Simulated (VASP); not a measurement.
# TiAl12 in VASP: relaxation of the atoms with PBEsol

Aim: the relaxation of the atoms of TiAl12 with PBEsol.

Program: VASP 6.6.1. These are calculated values, not measurements. Logs are shortened: lines on timing, memory, paths and dates and some standing lists are left out, and cuts for length are marked.

## (1) The cell of the first run

The cell holds a slab with vacuum, 13 atoms: a = 5.678 Å, b = 5.678 Å, c = 20.070 Å, α = 90.00°, β = 90.00°, γ = 120.00°.

## (2) Relaxation of the atoms, PBEsol, collinear spin

The input, INCAR:

```
PREC = Accurate
ENCUT = 520
EDIFF = 1E-7
ISMEAR = 0
SIGMA = 0.1
LREAL = F
LASPH = T
NELM = 150
ALGO = Normal
ISIF = 2
LWAVE = F
LCHARG = F
ISPIN = 2
MAGMOM = 0 0 0 0 0 0 0 0 0 0 0 0 2
LORBIT = 11
LMAXMIX = 4
LDIPOL = T
IDIPOL = 3
DIPOL = 0.5 0.5 0.330
GGA = PS
IBRION = 2
NSW = 36
EDIFFG = -0.025
KPAR = 8
```

The input, KPOINTS:

```
Automatic mesh
0
Gamma
  6 6 1
```

The input, POSCAR:

```
TiAl12
1.0
    5.6781506650      0.0000000000      0.0000000000
   -2.8390753325      4.9174227224      0.0000000000
    0.0000000000      0.0000000000     20.0699390501
Al Ti
12 1
Selective dynamics
Direct
    0.3333333333      0.1666666667      0.1993030467  F F F
    0.3333333333      0.6666666667      0.1993030467  F F F
    0.8333333333      0.1666666667      0.1993030467  F F F
    0.8333333333      0.6666666667      0.1993030467  F F F
    0.1666666667      0.3333333333      0.3131698057  F F F
    0.1666666667      0.8333333333      0.3131698057  F F F
    0.6666666667      0.3333333333      0.3131698057  F F F
    0.6666666667      0.8333333333      0.3131698057  F F F
    0.0000000000      0.0000000000      0.4270037407  F F F
    0.0000000000      0.5000000000      0.4270037407  F F F
    0.5000000000      0.0000000000      0.4270037407  F F F
    0.5000000000      0.5000000000      0.4270037407  F F F
    0.2500000000      0.1666666667      0.5289222917  F F T
```

Potentials or basis: VASP PAW PBE potentials, release 64 (Al, Ti_sv).

Run with:

```console
$ cat potpaw_PBE.64/Al/POTCAR potpaw_PBE.64/Ti_sv/POTCAR > POTCAR
$ mpirun -np 8 vasp_std > vasp.out
```

OUTCAR:

```text
PREC = Accurate
   ENCUT = 520
   EDIFF = 1E-7
   ISMEAR = 0
   LREAL = F
   LASPH = T
   NELM = 150
   ISIF = 2
   ISPIN = 2
   LORBIT = 11
   GGA = PS
   IBRION = 2
   NSW = 36
   EDIFFG = -0.025

 ion  position               nearest neighbor table
   1  0.333  0.167  0.199-   5 2.81   6 2.81   7 2.81   4 2.84   2 2.84   2 2.84   4 2.84   3 2.84
                             3 2.84
   2  0.333  0.667  0.199-   6 2.81   5 2.81   8 2.81   3 2.84   1 2.84   1 2.84   3 2.84   4 2.84
                             4 2.84
   3  0.833  0.167  0.199-   7 2.81   8 2.81   5 2.81   4 2.84   2 2.84   4 2.84   2 2.84   1 2.84
                             1 2.84
   4  0.833  0.667  0.199-   8 2.81   7 2.81   6 2.81   3 2.84   1 2.84   3 2.84   1 2.84   2 2.84
                             2 2.84
   5  0.167  0.333  0.313-   9 2.81  12 2.81  10 2.81   1 2.81   2 2.81   3 2.81   8 2.84   6 2.84
                             6 2.84   8 2.84   7 2.84   7 2.84
   6  0.167  0.833  0.313-  10 2.81  11 2.81   9 2.81   2 2.81   1 2.81   4 2.81   7 2.84   5 2.84
                             5 2.84   7 2.84   8 2.84   8 2.84
   7  0.667  0.333  0.313-  11 2.81  10 2.81  12 2.81   3 2.81   4 2.81   1 2.81   8 2.84   6 2.84
                             8 2.84   6 2.84   5 2.84   5 2.84
   8  0.667  0.833  0.313-  12 2.81   9 2.81  11 2.81   4 2.81   3 2.81   2 2.81   7 2.84   5 2.84
                             7 2.84   5 2.84   6 2.84   6 2.84
   9  0.000  0.000  0.427-  13 2.40   5 2.81   8 2.81   6 2.81  12 2.84  10 2.84  10 2.84  12 2.84
                            11 2.84  11 2.84
  10  0.000  0.500  0.427-   6 2.81   7 2.81   5 2.81   9 2.84  11 2.84   9 2.84  11 2.84  12 2.84
                            12 2.84
  11  0.500  0.000  0.427-   7 2.81   6 2.81   8 2.81  10 2.84  12 2.84  12 2.84  10 2.84   9 2.84
                             9 2.84  13 2.90
  12  0.500  0.500  0.427-  13 2.66   8 2.81   5 2.81   7 2.81  11 2.84   9 2.84  11 2.84   9 2.84
                            10 2.84  10 2.84
  13  0.250  0.167  0.529-   9 2.40  12 2.66  11 2.90

  LATTYP: Found a hexagonal cell.
 ALAT       =     5.6781506650
 C/A-ratio  =     3.5345907909

  Lattice vectors:

 A1 = (   5.6781506650,   0.0000000000,   0.0000000000)
 A2 = (  -2.8390753325,   4.9174227224,   0.0000000000)
 A3 = (   0.0000000000,   0.0000000000,  20.0699390501)

Analysis of symmetry for initial positions (statically):
=====================================================================
 Subroutine PRICEL returns:
 Original cell was already a primitive cell.

 Routine SETGRP: Setting up the symmetry group for a
 hexagonal supercell.

 Subroutine GETGRP returns: Found  1 space group operations
 (whereof  1 operations were pure point group operations)
 out of a pool of 24 trial point group operations.

The static configuration has the point symmetry C_1 .

Analysis of symmetry for dynamics (positions and initial velocities):
=====================================================================
 Subroutine PRICEL returns:
 Original cell was already a primitive cell.

 Routine SETGRP: Setting up the symmetry group for a
 hexagonal supercell.

 Subroutine GETGRP returns: Found  1 space group operations
 (whereof  1 operations were pure point group operations)
 out of a pool of 24 trial point group operations.

The dynamic configuration has the point symmetry C_1 .

Analysis of constrained symmetry for selective dynamics:
=====================================================================
 Subroutine PRICEL returns:
 Original cell was already a primitive cell.

 Routine SETGRP: Setting up the symmetry group for a
 hexagonal supercell.

 Subroutine GETGRP returns: Found  1 space group operations
 (whereof  1 operations were pure point group operations)
 out of a pool of 24 trial point group operations.

The constrained configuration has the point symmetry C_1 .

Analysis of structural, dynamic, and magnetic symmetry:
=====================================================================
 Subroutine PRICEL returns:
 Original cell was already a primitive cell.

 Routine SETGRP: Setting up the symmetry group for a
 hexagonal supercell.

 Subroutine GETGRP returns: Found  1 space group operations
 (whereof  1 operations were pure point group operations)
 out of a pool of 24 trial point group operations.

The overall configuration has the point symmetry C_1 .

 Subroutine INISYM returns: Found  1 space group operations
[... 120 lines left out ...]
   ISIF   =      2    stress and relaxation
   ISYM   =      2    0-nonsym 1-usesym 2-fastsym
   POTIM  = 0.5000    time-step for ionic-motion
   TEBEG  =    0.0;   TEEND  =   0.0 temperature during run
   PSTRESS=    0.0 pullay stress
   NELECT =      48.0000    total number of electrons
   NUPDOWN=      -1.0000    fix difference up-down
   EMIN   =  10.00;   EMAX   =-10.00  energy-range for DOS
   EFERMI =   0.00;   METHOD = LEGACY
   ISMEAR =     0;   SIGMA  =   0.10  broadening in eV -4-tet -1-fermi 0-gaus
   EFERMI_NEDOS =   21; number of points for ismear=-14 and -15
   IALGO  =     38    algorithm
   IMIX   =      4    mixing-type and parameters
     AMIX     =   0.40;   BMIX     =  1.00
     AMIX_MAG =   1.60;   BMIX_MAG =  1.00
  volume/ion in A,a.u.               =      43.11       290.90
  Fermi-wavevector in a.u.,A,eV,Ry     =   0.721647  1.363716  7.085574  0.520775
  Thomas-Fermi vector in A             =   1.811409
   LORBIT       =     11    0 simple, 1 ext, 2 COOP (PROOUT), +10 PAW based schemes
   GGA     = PS    functional components
   LHFCALC =     F    Hartree Fock is set to
   AEXX    =    0.0000 exact exchange contribution
   IVDW    =     0    specifies the selected vdW correction
   LEPSILON=     F    determine dielectric tensor
   LRPA    =     F    only Hartree local field effects (RPA)
 conjugate gradient relaxation of ions
 spin polarized calculation
 Gauss-broadening in eV      SIGMA  =   0.10
  energy-cutoff  :      520.00
  volume of cell :      560.39
 maximum number of plane-waves:     15166
   NGX = 21   NGY = 21   NGZ = 75

 dipolmoment           0.000000      0.000000      0.079021 electrons x Angstroem

--------------------------------------- Ionic step        1  -------------------------------------------

 number of electron      47.9999998 magnetization       2.2337367

 Free energy of the ion-electron system (eV)
  ---------------------------------------------------
  ext. energy  EPLUGINS =         0.00000000
  ---------------------------------------------------
  free energy    TOTEN  =       -51.43619273 eV

  energy without entropy =      -51.39845511  energy(sigma->0) =      -51.41732392

------------------------ aborting loop because EDIFF is reached ----------------------------------------

  FORCE on cell =-STRESS in cart. coord.  units (eV):
  Direction    XX          YY          ZZ          XY          YZ          ZX
  --------------------------------------------------------------------------------------
  -------------------------------------------------------------------------------------
  Total       -3.4775832     -3.0862652      2.6515017      1.1296719      0.9387035      1.1794534
  in kB       -9.9425460     -8.8237524      7.5807465      3.2297758      2.6837899      3.3721033
  external PRESSURE =      -3.7285173 kB  Pullay stress =       0.0000000 kB
[... 81 lines left out ...]
--------------------------------------- Ionic step        3  -------------------------------------------

 number of electron      47.9999997 magnetization       2.2674872

 dipolmoment           0.000000      0.000000     -0.191860 electrons x Angstroem

 Free energy of the ion-electron system (eV)
  ---------------------------------------------------
  ext. energy  EPLUGINS =         0.00000000
  ---------------------------------------------------
  free energy    TOTEN  =       -51.44456499 eV

  energy without entropy =      -51.40544186  energy(sigma->0) =      -51.42500343

 E-fermi :   0.9445     XC(G=0):  -5.0381

 val. band max:        0.9365932904   @ k =   0.1667   0.0000   0.0000
 cond. band min:       0.9455308844   @ k =  -0.3333   0.5000   0.0000
 fundamental gap:      0.0089375940
 Fermi energy:         0.9445231564

 spin component 1

 k-point     1 :       0.0000    0.0000    0.0000
  band No.  band energies     occupation
      1     -56.4792      1.00000
      2     -32.9410      1.00000
      3     -32.9006      1.00000
      4     -32.8631      1.00000
      5      -9.7665      1.00000
      6      -8.0556      1.00000
[... 689 lines left out ...]
     31       2.7541      0.00000
     32       3.1062      0.00000
 Fermi energy:         0.9445231564

 spin component 2

 k-point     1 :       0.0000    0.0000    0.0000
  band No.  band energies     occupation
      1     -55.0506      1.00000
      2     -31.5290      1.00000
      3     -31.4468      1.00000
      4     -31.4084      1.00000
      5      -9.7631      1.00000
      6      -8.0394      1.00000
[... 689 lines left out ...]
     31       2.9840      0.00000
     32       3.3853      0.00000

------------------------ aborting loop because EDIFF is reached ----------------------------------------

 vacuum level on the upper side and lower side of the slab       (xc-potential included)        -0.980         0.343

  FORCE on cell =-STRESS in cart. coord.  units (eV):
  Direction    XX          YY          ZZ          XY          YZ          ZX
  --------------------------------------------------------------------------------------
  -------------------------------------------------------------------------------------
  Total       -3.5751096     -3.2273142      1.7437558      0.9826454      0.8375870      1.0471066
  in kB      -10.2213777     -9.2270170      4.9854659      2.8094214      2.3946938      2.9937186
  external PRESSURE =      -4.8209763 kB  Pullay stress =       0.0000000 kB
[... 28 lines left out ...]
  FREE ENERGIE OF THE ION-ELECTRON SYSTEM (eV)
  ---------------------------------------------------
  free  energy   TOTEN  =       -51.4445649930 eV

  energy  without entropy=      -51.4054418633  energy(sigma->0) =      -51.42500343

 reached required accuracy - stopping structural energy minimisation

 vacuum level on the upper side and lower side of the slab         3.365         4.743

 total charge

# of ion       s       p       d       tot
------------------------------------------
    1        0.450   0.319   0.000   0.769
    2        0.448   0.319   0.000   0.767
    3        0.448   0.319   0.000   0.767
    4        0.449   0.319   0.000   0.768
    5        0.434   0.354   0.000   0.788
    6        0.433   0.354   0.000   0.787
    7        0.432   0.354   0.000   0.786
    8        0.433   0.349   0.000   0.782
    9        0.456   0.363   0.000   0.819
   10        0.446   0.314   0.000   0.760
   11        0.443   0.330   0.000   0.772
   12        0.445   0.343   0.000   0.788
   13        2.195   5.988   2.051  10.234
--------------------------------------------------
tot          7.512  10.024   2.051  19.587

 magnetization (x)

# of ion       s       p       d       tot
------------------------------------------
    1        0.004   0.006   0.000   0.010
    2       -0.002  -0.001   0.000  -0.002
    3       -0.002  -0.001   0.000  -0.002
    4       -0.002  -0.001   0.000  -0.003
    5       -0.001   0.001   0.000   0.000
    6       -0.001  -0.000   0.000  -0.001
    7       -0.002  -0.001   0.000  -0.002
    8       -0.003  -0.004   0.000  -0.007
    9       -0.008   0.011   0.000   0.003
   10       -0.002  -0.000   0.000  -0.002
   11       -0.006   0.002   0.000  -0.004
   12       -0.007   0.005   0.000  -0.002
   13        0.052   0.007   1.476   1.535
--------------------------------------------------
tot          0.022   0.024   1.476   1.522
```

Run time: 26 min. Hardware: 8 MPI ranks of AMD EPYC 7R43 (Zen 3), shared host; peak memory 1.1 GiB.

Results:

| Property | Result |
| --- | --- |
| Free energy | -51.4446 eV |
| Energy gained by relaxing | 0.6 meV/atom |
| Ionic steps | 3 |
| Net moment | 2.27 μB per cell |
| Site moments | Al +0.01, -0.00, +0.00, -0.01 (each value once); Ti +1.53 μB |
| Valence electrons inside the program's atomic spheres | Al 0.77, 0.79, 0.78, 0.82, 0.76 (each value once); Ti 10.23 |

The path:
```tsv
step	energy change (eV)	largest force on free atoms (eV/Å)	pressure (GPa)
1	0.0000	0.3874	-0.37
2	-0.0056	0.2176	-0.42
3	-0.0084	0.0098	-0.48
```

Final structure:
```
CELL_PARAMETERS angstrom
5.67815 0.00000 0.00000
-2.83908 4.91742 0.00000
0.00000 0.00000 20.06994
ATOMIC_POSITIONS crystal
Al 0.33333 0.16667 0.19930
Al 0.33333 0.66667 0.19930
Al 0.83333 0.16667 0.19930
Al 0.83333 0.66667 0.19930
Al 0.16667 0.33333 0.31317
Al 0.16667 0.83333 0.31317
Al 0.66667 0.33333 0.31317
Al 0.66667 0.83333 0.31317
Al 0.00000 0.00000 0.42700
Al 0.00000 0.50000 0.42700
Al 0.50000 0.00000 0.42700
Al 0.50000 0.50000 0.42700
Ti 0.25000 0.16667 0.53119
```

Caveat: the PAW data sets were made with another functional, which shifts forces and pressure a little.
